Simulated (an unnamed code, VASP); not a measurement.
**One calculation of NbN, two programs**

```xyz
2
Lattice="-0.0219 2.1835 2.1835 2.1835 -0.0219 2.1835 2.1835 2.1835 -0.0219" Properties=species:S:1:pos:R:3 pbc="T T T"
Nb    2.1726    2.1726    2.1726
N     0.0000    0.0000    0.0000
```

Change from the starting cell: equal xy, yz and zx shear strains of -1 %.

Alike in both runs: task single point; functional LDA; k mesh 13 × 13 × 13; occupations fermi-dirac, width 0.08 eV; no spin polarisation.

|  | VASP | unnamed code |
| --- | --- | --- |
| version | VASP 6.6.1 | unnamed code |
| potentials or method | VASP PAW LDA potentials, release 64 (Nb_sv, N), cutoff 600 eV | all-electron LAPW, scalar-relativistic |

```tsv
	VASP	unnamed code	unnamed code less VASP
pressure (GPa)	-7.6	-7.6	0.00
traceless stress, the component that is largest in VASP (GPa)	0.97	0.97	-0.001
```

LDA's correlation is that of Perdew and Zunger in VASP and of Perdew and Wang (1992) in the unnamed code. The unnamed code ran all-electron here, and VASP with PAW potentials.

Time and hardware:

- unnamed code: 65 s of wall time on 1 thread of an Arm Neoverse V1, started by `dft run input.yaml --threads 1 --pin off --max-ram 3072MiB --backend cpu --events-out ev --progress --plain --runs-dir out`.

Each run was timed once on a shared host, so it is rough. A run may also have computed things that aren't shown. The unnamed code was a development build.
